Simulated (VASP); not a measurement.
# TaTe in VASP: a series of runs

TaTe is run at these levels: PBE, r2SCAN; tasks: single point.

Everything below comes from runs of VASP 6.6.1. Logs are shortened: lines on timing, memory, paths and dates and some standing lists are left out, and cuts for length are marked.

## (1) The cell of the first run

The structure is cubic, space group Pm-3m (No. 221). Conventional cell: a = 3.617 Å, b = 3.617 Å, c = 3.617 Å, α = 90.00°, β = 90.00°, γ = 90.00°. Within 4.1 Å of Ta (site symmetry m-3m) lie 8 Te at 3.13 Å and 6 Ta at 3.62 Å. Within 4.1 Å of Te (site symmetry m-3m) lie 8 Ta at 3.13 Å and 6 Te at 3.62 Å.

## (2) Single point, PBE

INCAR

```
SYSTEM = TaTe
  PREC = Accurate
  ENCUT = 500
  EDIFF = 1E-6
  ISMEAR = -1
  SIGMA = 0.05
  LREAL = .False.
  LASPH = .True.
  NELM = 120
  ALGO = Normal
  ISIF = 2
  LWAVE = .False.
  LCHARG = .True.
  GGA = PE
  LELF = .True.
  LVHAR = .True.
  NBANDS = 16
  GGA_COMPAT = .False.
```

KPOINTS

```
regular mesh
0
Gamma
  7 7 7
  0 0 0
```

POSCAR

```
TaTe
1.0
    3.6169455900      0.0000000000      0.0000000000
    0.0000000000      3.6169455900      0.0000000000
    0.0000000000      0.0000000000      3.6169455900
Ta Te
1 1
Direct
    0.0000000000      0.0000000000      0.0000000000
    0.5000000000      0.5000000000      0.5000000000
```

Potentials or basis: VASP PAW PBE potentials, release 64 (Ta_pv, Te).

Command:

```console
cat potpaw_PBE.64/Ta_pv/POTCAR potpaw_PBE.64/Te/POTCAR > POTCAR
mpirun -np 1 vasp_std > vasp.out
```

OUTCAR:

```text
SYSTEM = TaTe
   PREC = Accurate
   ENCUT = 500
   EDIFF = 1E-6
   ISMEAR = -1
   LREAL = .False.
   LASPH = .True.
   NELM = 120
   ISIF = 2
   GGA = PE

 ion  position               nearest neighbor table
   1  0.000  0.000  0.000-   2 3.13   2 3.13   2 3.13   2 3.13   2 3.13   2 3.13   2 3.13   2 3.13

   2  0.500  0.500  0.500-   1 3.13   1 3.13   1 3.13   1 3.13   1 3.13   1 3.13   1 3.13   1 3.13

  LATTYP: Found a simple cubic cell.
 ALAT       =     3.6169455900

  Lattice vectors:

 A1 = (   3.6169455900,   0.0000000000,   0.0000000000)
 A2 = (   0.0000000000,   3.6169455900,   0.0000000000)
 A3 = (   0.0000000000,   0.0000000000,   3.6169455900)

Analysis of symmetry for initial positions (statically):
=====================================================================
 Subroutine PRICEL returns:
 Original cell was already a primitive cell.

 Routine SETGRP: Setting up the symmetry group for a
 simple cubic supercell.

 Subroutine GETGRP returns: Found 48 space group operations
 (whereof 48 operations were pure point group operations)
 out of a pool of 48 trial point group operations.

The static configuration has the point symmetry O_h .

Analysis of symmetry for dynamics (positions and initial velocities):
=====================================================================
 Subroutine PRICEL returns:
 Original cell was already a primitive cell.

 Routine SETGRP: Setting up the symmetry group for a
 simple cubic supercell.

 Subroutine GETGRP returns: Found 48 space group operations
 (whereof 48 operations were pure point group operations)
 out of a pool of 48 trial point group operations.

The dynamic configuration has the point symmetry O_h .

 Subroutine INISYM returns: Found 48 space group operations
 (whereof 48 operations are pure point group operations),
 and found     1 'primitive' translations

----------------------------------------------------------------------------------------

                                     Primitive cell

  volume of cell :      47.3180

  direct lattice vectors                    reciprocal lattice vectors
     3.616945590  0.000000000  0.000000000     0.276476374  0.000000000  0.000000000
     0.000000000  3.616945590  0.000000000     0.000000000  0.276476374  0.000000000
     0.000000000  0.000000000  3.616945590     0.000000000  0.000000000  0.276476374

  length of vectors
     3.616945590  3.616945590  3.616945590     0.276476374  0.276476374  0.276476374

  position of ions in fractional coordinates (direct lattice)
     0.000000000  0.000000000  0.000000000
     0.500000000  0.500000000  0.500000000

  ion indices of the primitive-cell ions
   primitive index   ion index
                 1           1
                 2           2

----------------------------------------------------------------------------------------

 KPOINTS: regular mesh

Automatic generation of k-mesh.
 Grid dimensions read from file:
 generate k-points for:    7    7    7

 Generating k-lattice:

  Cartesian coordinates                     Fractional coordinates (reciprocal lattice)
     0.039496625  0.000000000  0.000000000     0.142857143  0.000000000  0.000000000
     0.000000000  0.039496625  0.000000000     0.000000000  0.142857143  0.000000000
     0.000000000  0.000000000  0.039496625     0.000000000  0.000000000  0.142857143

  Length of vectors
     0.039496625  0.039496625  0.039496625

  Shift w.r.t. Gamma in fractional coordinates (k-lattice)
     0.000000000  0.000000000  0.000000000

 Subroutine IBZKPT returns following result:
 ===========================================

 Found     20 irreducible k-points:

 Following reciprocal coordinates:
            Coordinates               Weight
  0.000000  0.000000  0.000000      1.000000
  0.142857  0.000000  0.000000      6.000000
  0.285714  0.000000  0.000000      6.000000
  0.428571  0.000000  0.000000      6.000000
  0.142857  0.142857  0.000000     12.000000
  0.285714  0.142857  0.000000     24.000000
[... 12 lines left out ...]
  0.428571  0.428571  0.285714     24.000000
  0.428571  0.428571  0.428571      8.000000
   k-points           NKPTS =     20   k-points in BZ     NKDIM =     20   number of bands    NBANDS=     16
   number of dos      NEDOS =    301   number of ions     NIONS =      2
   total plane-waves  NPLWV =  21952
   dimension x,y,z NGX =    28 NGY =   28 NGZ =   28
   dimension x,y,z NGXF=    56 NGYF=   56 NGZF=   56
   ions per type =               1   1
   NGX,Y,Z   is equivalent  to a cutoff of  12.87, 12.87, 12.87 a.u.
   NGXF,Y,Z  is equivalent  to a cutoff of  25.74, 25.74, 25.74 a.u.
 SYSTEM =  TaTe
   PREC   = accura    normal or accurate (medium, high low for compatibility)
   ISTART =      0    job   : 0-new  1-cont  2-samecut
   ICHARG =      2    charge: 1-file 2-atom 10-const
   ISPIN  =      1    spin polarized calculation?
   LNONCOLLINEAR =      F non collinear calculations
   LSORBIT =      F    spin-orbit coupling
   LASPH  =      T    aspherical Exc in radial PAW
   ENCUT  =  500.0 eV  36.75 Ry    6.06 a.u.   6.59  6.59  6.59*2*pi/ulx,y,z
   NELM   =    120;   NELMIN=  2; NELMDL= -5     # of ELM steps
   EDIFF  = 0.1E-05   stopping-criterion for ELM
   LREAL  =      F    real-space projection
   EDIFFG = 0.1E-04   stopping-criterion for IOM
   NSW    =      0    number of steps for IOM
   IBRION =     -1    ionic relax: 0-MD 1-quasi-New 2-CG
   NFREE  =      0    steps in history (QN), initial steepest desc. (CG)
   ISIF   =      2    stress and relaxation
   ISYM   =      2    0-nonsym 1-usesym 2-fastsym
   POTIM  = 0.5000    time-step for ionic-motion
   TEBEG  =    0.0;   TEEND  =   0.0 temperature during run
   PSTRESS=    0.0 pullay stress
   NELECT =      17.0000    total number of electrons
   NUPDOWN=      -1.0000    fix difference up-down
   EMIN   =  10.00;   EMAX   =-10.00  energy-range for DOS
   EFERMI =   0.00;   METHOD = LEGACY
   ISMEAR =    -1;   SIGMA  =   0.05  broadening in eV -4-tet -1-fermi 0-gaus
   EFERMI_NEDOS =   21; number of points for ismear=-14 and -15
   IALGO  =     38    algorithm
   IMIX   =      4    mixing-type and parameters
     AMIX     =   0.40;   BMIX     =  1.00
     AMIX_MAG =   1.60;   BMIX_MAG =  1.00
  volume/ion in A,a.u.               =      23.66       159.66
  Fermi-wavevector in a.u.,A,eV,Ry     =   1.163811  2.199284 18.428496  1.354456
  Thomas-Fermi vector in A             =   2.300356
   LORBIT       =      0    0 simple, 1 ext, 2 COOP (PROOUT), +10 PAW based schemes
   GGA     = PE    functional components
   LHFCALC =     F    Hartree Fock is set to
   AEXX    =    0.0000 exact exchange contribution
   IVDW    =     0    specifies the selected vdW correction
   LEPSILON=     F    determine dielectric tensor
   LRPA    =     F    only Hartree local field effects (RPA)
 non-spin polarized calculation
  energy-cutoff  :      500.00
  volume of cell :       47.32
 maximum number of plane-waves:      1225
 NGX is ok and might be reduce to    28
   NGX = 13   NGY = 13   NGZ = 13

 number of electron      17.0000002 magnetization

 Free energy of the ion-electron system (eV)
  ---------------------------------------------------
  ext. energy  EPLUGINS =         0.00000000
  ---------------------------------------------------
  free energy    TOTEN  =       -14.12107898 eV

  energy without entropy =      -14.09752240  energy(sigma->0) =      -14.10930069

 E-fermi :   7.7991     XC(G=0): -11.0939

 val. band max:        7.7634494602   @ k =   0.4286   0.4286   0.1429
 cond. band min:       7.8132588492   @ k =   0.4286   0.4286   0.1429
 fundamental gap:      0.0498093890
 Fermi energy:         7.7991212584

 k-point     1 :       0.0000    0.0000    0.0000
  band No.  band energies     occupation
      1     -27.6088      2.00000
      2     -27.6088      2.00000
      3     -27.6088      2.00000
      4      -5.9792      2.00000
      5       5.5486      2.00000
      6       5.5486      2.00000
[... 8 lines left out ...]
     15      15.4956      0.00000
     16      19.7892      0.00000

 k-point     2 :       0.1429    0.0000    0.0000
  band No.  band energies     occupation
      1     -27.6228      2.00000
      2     -27.6075      2.00000
      3     -27.6075      2.00000
      4      -5.7798      2.00000
      5       3.9405      2.00000
      6       5.6557      2.00000
[... 8 lines left out ...]
     15      16.0844      0.00000
     16      18.5977      0.00000

 k-point     3 :       0.2857    0.0000    0.0000
  band No.  band energies     occupation
      1     -27.6543      2.00000
      2     -27.6045      2.00000
      3     -27.6045      2.00000
      4      -5.2483      2.00000
      5       1.8370      2.00000
      6       5.4828      2.00000
[... 8 lines left out ...]
     15      16.1565      0.00000
     16      16.3085      0.00000

 k-point     4 :       0.4286    0.0000    0.0000
  band No.  band energies     occupation
      1     -27.6793      2.00000
      2     -27.6021      2.00000
      3     -27.6021      2.00000
      4      -4.6759      2.00000
      5       0.4237      2.00000
      6       5.1876      2.00000
[... 8 lines left out ...]
     15      13.8515      0.00000
     16      14.4940      0.00000
[... 248 lines left out ...]
 k-point    18 :       0.4286    0.2857    0.2857
  band No.  band energies     occupation
      1     -27.6680      2.00000
      2     -27.6423      2.00000
      3     -27.6405      2.00000
      4      -3.8125      2.00000
      5       2.0053      2.00000
      6       2.9734      2.00000
[... 8 lines left out ...]
     15      13.8443      0.00000
     16      17.1529      0.00000

 k-point    19 :       0.4286    0.4286    0.2857
  band No.  band energies     occupation
      1     -27.6651      2.00000
      2     -27.6648      2.00000
      3     -27.6388      2.00000
      4      -3.4644      2.00000
      5       2.2881      2.00000
      6       2.3225      2.00000
[... 8 lines left out ...]
     15      13.4690      0.00000
     16      15.3034      0.00000

 k-point    20 :       0.4286    0.4286    0.4286
  band No.  band energies     occupation
      1     -27.6623      2.00000
      2     -27.6617      2.00000
      3     -27.6617      2.00000
      4      -3.0185      2.00000
      5       2.1814      2.00000
      6       2.1814      2.00000
[... 8 lines left out ...]
     15      12.2117      0.00000
     16      13.1771      0.00000

------------------------ aborting loop because EDIFF is reached ----------------------------------------

  FORCE on cell =-STRESS in cart. coord.  units (eV):
  Direction    XX          YY          ZZ          XY          YZ          ZX
  --------------------------------------------------------------------------------------
  -------------------------------------------------------------------------------------
  Total       -4.8673823     -4.8673823     -4.8673823      0.0000000     -0.0000000      0.0000000
  in kB     -164.8086928   -164.8086928   -164.8086928      0.0000000     -0.0000000      0.0000000
  external PRESSURE =    -164.8086928 kB  Pullay stress =       0.0000000 kB

 VOLUME and BASIS-vectors are now :
 -----------------------------------------------------------------------------
  energy-cutoff  :      500.00
  volume of cell :       47.32
      direct lattice vectors                 reciprocal lattice vectors
     3.616945590  0.000000000  0.000000000     0.276476374  0.000000000  0.000000000
     0.000000000  3.616945590  0.000000000     0.000000000  0.276476374  0.000000000
     0.000000000  0.000000000  3.616945590     0.000000000  0.000000000  0.276476374

 POSITION                                       TOTAL-FORCE (eV/Angst)
 -----------------------------------------------------------------------------------
      0.00000      0.00000      0.00000         0.000000      0.000000      0.000000
      1.80847      1.80847      1.80847         0.000000      0.000000      0.000000
 -----------------------------------------------------------------------------------
    total drift:                               -0.000000      0.000000     -0.000000

  FREE ENERGIE OF THE ION-ELECTRON SYSTEM (eV)
  ---------------------------------------------------
  free  energy   TOTEN  =       -14.1210789777 eV

  energy  without entropy=      -14.0975223998  energy(sigma->0) =      -14.10930069
```

Run time: 30 s. Hardware: 1 thread of AMD EPYC 7R13, shared host; peak memory 0.13 GiB.

Results:

```
Free energy : -14.1211 eV
Pressure    : -16.5 GPa
```

Levels at points of the mesh, in eV from the Fermi level:
```
           k point  band 4  band 5  band 6  band 7  band 8  band 9  band 10  band 11  band 12  band 13
(0.00, 0.00, 0.00)  -13.78   -2.25   -2.25   -1.59   -1.59   -1.59     0.44     1.02     1.02     1.02
```

Caveat: spin-orbit coupling is left out, which moves the levels of the heavy elements.

(Continued in part 2 of 2.)
